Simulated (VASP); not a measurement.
# Mg2Si3N (P6_3/mmc) in VASP: single point with PBE

Aim: the single point of Mg2Si3N with PBE.

Program: VASP 6.6.1. These are calculated values, not measurements. Logs are shortened: lines on timing, memory, paths and dates and some standing lists are left out, and cuts for length are marked.

**1. The cell of the first run**

It takes space group P6_3/mmc (No. 194, hexagonal). Conventional cell: a = 4.820 Å, b = 4.820 Å, c = 8.942 Å, α = 90.00°, β = 90.00°, γ = 120.00°. Within 3.7 Å of Mg (site symmetry 3m) lie 3 N at 2.83 Å and 9 Si at 2.96 to 3.09 Å and 4 Mg at 2.97 to 3.44 Å. Within 3.1 Å of Si (site symmetry mm2) lie 4 Si at 2.38 to 2.44 Å and 2 N at 2.62 Å and 6 Mg at 2.96 to 3.09 Å. Within 3.5 Å of N (site symmetry -3m) lie 6 Si at 2.62 Å and 6 Mg at 2.83 Å.

**2. Single point, PBE**

The input, INCAR:

```
PREC = Accurate ; ENCUT = 600
EDIFF = 1E-6 ; ISMEAR = 0
SIGMA = 0.2 ; LREAL = F
LASPH = T ; NELM = 120
ALGO = Normal ; ISIF = 2
LWAVE = F ; LCHARG = F
GGA = PE ; NBANDS = 33
GGA_COMPAT = F
```

The input, KPOINTS:

```
regular mesh
0
Gamma
  4 4 2
```

The input, POSCAR:

```
Mg2Si3N
1.0
    4.8196915458      0.0000000000      0.0000000000
   -2.4098457729      4.1739753171      0.0000000000
    0.0000000000      0.0000000000      8.9419573540
Mg Si N
4 6 2
Direct
    0.3333333333      0.6666666667      0.0579237865
    0.6666666667      0.3333333333      0.5579237865
    0.3333333333      0.6666666667      0.4420762135
    0.6666666667      0.3333333333      0.9420762135
    0.8354824574      0.6709649148      0.2500000000
    0.8354824574      0.1645175426      0.2500000000
    0.3290350852      0.1645175426      0.2500000000
    0.1645175426      0.8354824574      0.7500000000
    0.6709649148      0.8354824574      0.7500000000
    0.1645175426      0.3290350852      0.7500000000
    0.0000000000      0.0000000000      0.0000000000
    0.0000000000      0.0000000000      0.5000000000
```

Potentials or basis: VASP PAW PBE potentials, release 64 (Mg, Si, N).

The run is started by

```bash
cat potpaw_PBE.64/Mg/POTCAR potpaw_PBE.64/Si/POTCAR potpaw_PBE.64/N/POTCAR > POTCAR
mpirun -np 1 vasp_std > vasp.out
```

OUTCAR:

```text
PREC = Accurate
   ENCUT = 600
   EDIFF = 1E-6
   ISMEAR = 0
   LREAL = F
   LASPH = T
   NELM = 120
   ISIF = 2
   GGA = PE

 ion  position               nearest neighbor table
   1  0.333  0.667  0.058-   5 2.96   7 2.96   6 2.96   6 2.96   5 2.96   7 2.96   4 2.97   4 2.97
                             4 2.97   8 3.09   9 3.09  10 3.09   3 3.44
   2  0.667  0.333  0.558-  10 2.96   9 2.96   8 2.96   8 2.96  10 2.96   9 2.96   3 2.97   3 2.97
                             3 2.97   6 3.09   7 3.09   5 3.09   4 3.44
   3  0.333  0.667  0.442-   5 2.96   7 2.96   6 2.96   6 2.96   5 2.96   7 2.96   2 2.97   2 2.97
                             2 2.97   8 3.09   9 3.09  10 3.09   1 3.44
   4  0.667  0.333  0.942-  10 2.96   9 2.96   8 2.96   8 2.96  10 2.96   9 2.96   1 2.97   1 2.97
                             1 2.97   6 3.09   7 3.09   5 3.09   2 3.44
   5  0.835  0.671  0.250-   6 2.38   7 2.38   6 2.44   7 2.44   1 2.96   3 2.96   3 2.96   1 2.96
                             2 3.09   4 3.09
   6  0.835  0.165  0.250-   7 2.38   5 2.38   7 2.44   5 2.44   3 2.96   1 2.96   1 2.96   3 2.96
                             4 3.09   2 3.09
   7  0.329  0.165  0.250-   6 2.38   5 2.38   6 2.44   5 2.44   1 2.96   3 2.96   1 2.96   3 2.96
                             2 3.09   4 3.09
   8  0.165  0.835  0.750-   9 2.38  10 2.38   9 2.44  10 2.44   2 2.96   4 2.96   4 2.96   2 2.96
                             3 3.09   1 3.09
   9  0.671  0.835  0.750-   8 2.38  10 2.38   8 2.44  10 2.44   2 2.96   4 2.96   2 2.96   4 2.96
                             3 3.09   1 3.09
  10  0.165  0.329  0.750-   8 2.38   9 2.38   9 2.44   8 2.44   2 2.96   4 2.96   4 2.96   2 2.96
                             3 3.09   1 3.09
  11  0.000  0.000  0.000-
  12  0.000  0.000  0.500-

  LATTYP: Found a hexagonal cell.
 ALAT       =     4.8196915458
 C/A-ratio  =     1.8552966033

  Lattice vectors:

 A1 = (   4.8196915458,   0.0000000000,   0.0000000000)
 A2 = (  -2.4098457729,   4.1739753171,   0.0000000000)
 A3 = (   0.0000000000,   0.0000000000,   8.9419573540)

Analysis of symmetry for initial positions (statically):
=====================================================================
 Subroutine PRICEL returns:
 Original cell was already a primitive cell.

 Routine SETGRP: Setting up the symmetry group for a
 hexagonal supercell.

 Subroutine GETGRP returns: Found 24 space group operations
 (whereof 12 operations were pure point group operations)
 out of a pool of 24 trial point group operations.

The static configuration has the point symmetry D_3d.
 The point group associated with its full space group is D_6h.

Analysis of symmetry for dynamics (positions and initial velocities):
=====================================================================
 Subroutine PRICEL returns:
 Original cell was already a primitive cell.

 Routine SETGRP: Setting up the symmetry group for a
 hexagonal supercell.

 Subroutine GETGRP returns: Found 24 space group operations
 (whereof 12 operations were pure point group operations)
 out of a pool of 24 trial point group operations.

The dynamic configuration has the point symmetry D_3d.
 The point group associated with its full space group is D_6h.

 Subroutine INISYM returns: Found 24 space group operations
 (whereof 12 operations are pure point group operations),
 and found     1 'primitive' translations

----------------------------------------------------------------------------------------

                                     Primitive cell

  volume of cell :     179.8878

  direct lattice vectors                    reciprocal lattice vectors
     4.819691546  0.000000000  0.000000000     0.207482157  0.119789879  0.000000000
    -2.409845773  4.173975317  0.000000000     0.000000000  0.239579759  0.000000000
     0.000000000  0.000000000  8.941957354     0.000000000  0.000000000  0.111832338

  length of vectors
     4.819691546  4.819691546  8.941957354     0.239579759  0.239579759  0.111832338

  position of ions in fractional coordinates (direct lattice)
     0.333333333  0.666666667  0.057923786
     0.666666667  0.333333333  0.557923786
     0.333333333  0.666666667  0.442076214
     0.666666667  0.333333333  0.942076214
[... 28 lines left out ...]
Automatic generation of k-mesh.
 Grid dimensions read from file:
 generate k-points for:    4    4    2

 Generating k-lattice:

  Cartesian coordinates                     Fractional coordinates (reciprocal lattice)
     0.051870539  0.029947470  0.000000000     0.250000000  0.000000000  0.000000000
     0.000000000  0.059894940  0.000000000     0.000000000  0.250000000  0.000000000
     0.000000000  0.000000000  0.055916169     0.000000000  0.000000000  0.500000000

  Length of vectors
     0.059894940  0.059894940  0.055916169

  Shift w.r.t. Gamma in fractional coordinates (k-lattice)
     0.000000000  0.000000000  0.000000000

 Subroutine IBZKPT returns following result:
 ===========================================

 Found      8 irreducible k-points:

 Following reciprocal coordinates:
            Coordinates               Weight
  0.000000  0.000000  0.000000      1.000000
  0.250000  0.000000  0.000000      6.000000
  0.500000  0.000000  0.000000      3.000000
  0.250000  0.250000  0.000000      6.000000
  0.000000  0.000000  0.500000      1.000000
  0.250000  0.000000  0.500000      6.000000
  0.500000  0.000000  0.500000      3.000000
  0.250000  0.250000  0.500000      6.000000
   k-points           NKPTS =      8   k-points in BZ     NKDIM =      8   number of bands    NBANDS=     33
   number of dos      NEDOS =    301   number of ions     NIONS =     12
   total plane-waves  NPLWV = 115200
   dimension x,y,z NGX =    40 NGY =   40 NGZ =   72
   dimension x,y,z NGXF=    80 NGYF=   80 NGZF=  144
   ions per type =               4   6   2
   NGX,Y,Z   is equivalent  to a cutoff of  13.80, 13.80, 13.39 a.u.
   NGXF,Y,Z  is equivalent  to a cutoff of  27.59, 27.59, 26.77 a.u.
 SYSTEM =  unknown system
   PREC   = accura    normal or accurate (medium, high low for compatibility)
   ISTART =      0    job   : 0-new  1-cont  2-samecut
   ICHARG =      2    charge: 1-file 2-atom 10-const
   ISPIN  =      1    spin polarized calculation?
   LNONCOLLINEAR =      F non collinear calculations
   LSORBIT =      F    spin-orbit coupling
   LASPH  =      T    aspherical Exc in radial PAW
   ENCUT  =  600.0 eV  44.10 Ry    6.64 a.u.   9.63  9.63 17.86*2*pi/ulx,y,z
   NELM   =    120;   NELMIN=  2; NELMDL= -5     # of ELM steps
   EDIFF  = 0.1E-05   stopping-criterion for ELM
   LREAL  =      F    real-space projection
   EDIFFG = 0.1E-04   stopping-criterion for IOM
   NSW    =      0    number of steps for IOM
   IBRION =     -1    ionic relax: 0-MD 1-quasi-New 2-CG
   NFREE  =      0    steps in history (QN), initial steepest desc. (CG)
   ISIF   =      2    stress and relaxation
   ISYM   =      2    0-nonsym 1-usesym 2-fastsym
   POTIM  = 0.5000    time-step for ionic-motion
   TEBEG  =    0.0;   TEEND  =   0.0 temperature during run
   PSTRESS=    0.0 pullay stress
   NELECT =      42.0000    total number of electrons
   NUPDOWN=      -1.0000    fix difference up-down
   EMIN   =  10.00;   EMAX   =-10.00  energy-range for DOS
   EFERMI =   0.00;   METHOD = LEGACY
   ISMEAR =     0;   SIGMA  =   0.20  broadening in eV -4-tet -1-fermi 0-gaus
   EFERMI_NEDOS =   21; number of points for ismear=-14 and -15
   IALGO  =     38    algorithm
   IMIX   =      4    mixing-type and parameters
     AMIX     =   0.40;   BMIX     =  1.00
     AMIX_MAG =   1.60;   BMIX_MAG =  1.00
  volume/ion in A,a.u.               =      14.99       101.16
  Fermi-wavevector in a.u.,A,eV,Ry     =   1.008070  1.904976 13.826310  1.016205
  Thomas-Fermi vector in A             =   2.140914
   LORBIT       =      0    0 simple, 1 ext, 2 COOP (PROOUT), +10 PAW based schemes
   GGA     = PE    functional components
   LHFCALC =     F    Hartree Fock is set to
   AEXX    =    0.0000 exact exchange contribution
   IVDW    =     0    specifies the selected vdW correction
   LEPSILON=     F    determine dielectric tensor
   LRPA    =     F    only Hartree local field effects (RPA)
 non-spin polarized calculation
 Gauss-broadening in eV      SIGMA  =   0.20
  energy-cutoff  :      600.00
  volume of cell :      179.89
 maximum number of plane-waves:      6023
 NGX is ok and might be reduce to    40

 number of electron      42.0000000 magnetization

 Free energy of the ion-electron system (eV)
  ---------------------------------------------------
  ext. energy  EPLUGINS =         0.00000000
  ---------------------------------------------------
  free energy    TOTEN  =       -48.75249711 eV

  energy without entropy =      -48.68375579  energy(sigma->0) =      -48.71812645

 E-fermi :   7.1197     XC(G=0): -10.2924

 val. band max:        6.8945373909   @ k =   0.2500   0.2500   0.0000
 cond. band min:       7.2027412080   @ k =   0.5000   0.0000   0.5000
 fundamental gap:      0.3082038171
 Fermi energy:         7.1197103946

 k-point     1 :       0.0000    0.0000    0.0000
  band No.  band energies     occupation
      1      -7.4887      2.00000
      2      -6.5755      2.00000
      3      -5.5245      2.00000
      4      -3.9805      2.00000
      5       0.4101      2.00000
      6       1.0072      2.00000
[... 277 lines left out ...]
     32      10.9028      0.00000
     33      11.9035      0.00000

------------------------ aborting loop because EDIFF is reached ----------------------------------------

  FORCE on cell =-STRESS in cart. coord.  units (eV):
  Direction    XX          YY          ZZ          XY          YZ          ZX
  --------------------------------------------------------------------------------------
  -------------------------------------------------------------------------------------
  Total       -0.1442653     -0.1442653      0.1099103      0.0000000      0.0000000     -0.0000000
  in kB       -1.2849041     -1.2849041      0.9789206      0.0000000      0.0000000     -0.0000000
  external PRESSURE =      -0.5302959 kB  Pullay stress =       0.0000000 kB

 VOLUME and BASIS-vectors are now :
 -----------------------------------------------------------------------------
  energy-cutoff  :      600.00
  volume of cell :      179.89
      direct lattice vectors                 reciprocal lattice vectors
     4.819691546  0.000000000  0.000000000     0.207482157  0.119789879  0.000000000
    -2.409845773  4.173975317  0.000000000     0.000000000  0.239579759  0.000000000
     0.000000000  0.000000000  8.941957354     0.000000000  0.000000000  0.111832338

 POSITION                                       TOTAL-FORCE (eV/Angst)
 -----------------------------------------------------------------------------------
     -0.00000      2.78265      0.51795        -0.000000      0.000000      0.005750
      2.40985      1.39133      4.98893        -0.000000     -0.000000      0.005750
     -0.00000      2.78265      3.95303        -0.000000      0.000000     -0.005750
      2.40985      1.39133      8.42401        -0.000000     -0.000000     -0.005750
      2.40985      2.80059      2.23549        -0.000000     -0.008059     -0.000000
      3.63031      0.68669      2.23549        -0.006980      0.004030      0.000000
      1.18939      0.68669      2.23549         0.006980      0.004030     -0.000000
     -1.22046      3.48728      6.70647         0.006980     -0.004030     -0.000000
      1.22046      3.48728      6.70647        -0.006980     -0.004030      0.000000
      0.00000      1.37338      6.70647         0.000000      0.008059      0.000000
      0.00000      0.00000      0.00000        -0.000000      0.000000      0.000000
      0.00000      0.00000      4.47098        -0.000000      0.000000      0.000000
 -----------------------------------------------------------------------------------
    total drift:                               -0.000000     -0.000000     -0.000000

  FREE ENERGIE OF THE ION-ELECTRON SYSTEM (eV)
  ---------------------------------------------------
  free  energy   TOTEN  =       -48.7524971059 eV

  energy  without entropy=      -48.6837557868  energy(sigma->0) =      -48.71812645
```

Run time: 69 s. Hardware: 1 thread of Intel Xeon 8481C, shared host; peak memory 0.35 GiB.

What came out:

| Property | Result |
| --- | --- |
| Free energy | -48.7525 eV |
| Pressure | -0.1 GPa |
| Largest force | 0.008 eV/Å |
| Band gap on the k mesh | zero (bands 21 and 22 overlap by 2.49 eV) |

Forces in eV/Å, atoms in the order of the input:
```
Mg   0.000  0.000  0.006
Mg   0.000  0.000  0.006
Mg   0.000  0.000 -0.006
Mg   0.000  0.000 -0.006
Si   0.000 -0.008  0.000
Si  -0.007  0.004  0.000
Si   0.007  0.004  0.000
Si   0.007 -0.004  0.000
Si  -0.007 -0.004  0.000
Si   0.000  0.008  0.000
N    0.000  0.000  0.000
N    0.000  0.000  0.000
```

Stress tensor (GPa, compression positive):
```
-0.13  0.00  0.00
 0.00 -0.13  0.00
 0.00  0.00  0.10
```

Levels at points of the mesh, in eV from the Fermi level:
```tsv
k point	band 18	band 19	band 20	band 21	band 22	band 23	band 24	band 25
(0.00, 0.00, 0.00)	-3.44	-1.83	-1.37	-0.76	-0.76	-0.68	0.14	0.16
(0.50, 0.00, 0.00)	-0.44	-0.31	0.21	0.66	0.67	0.92	1.02	1.51
(0.00, 0.00, 0.50)	-2.08	-2.08	-2.08	-1.83	-1.83	-0.80	-0.80	1.28
(0.50, 0.00, 0.50)	-1.55	0.08	0.08	0.45	0.45	0.90	0.90	1.75
```

Caveat: the k points lie up to 0.38 Å⁻¹ apart, too coarse for converged energies and pressures of a metal.

The gap in the log of VASP goes by the Fermi energy; the results here count the filled bands.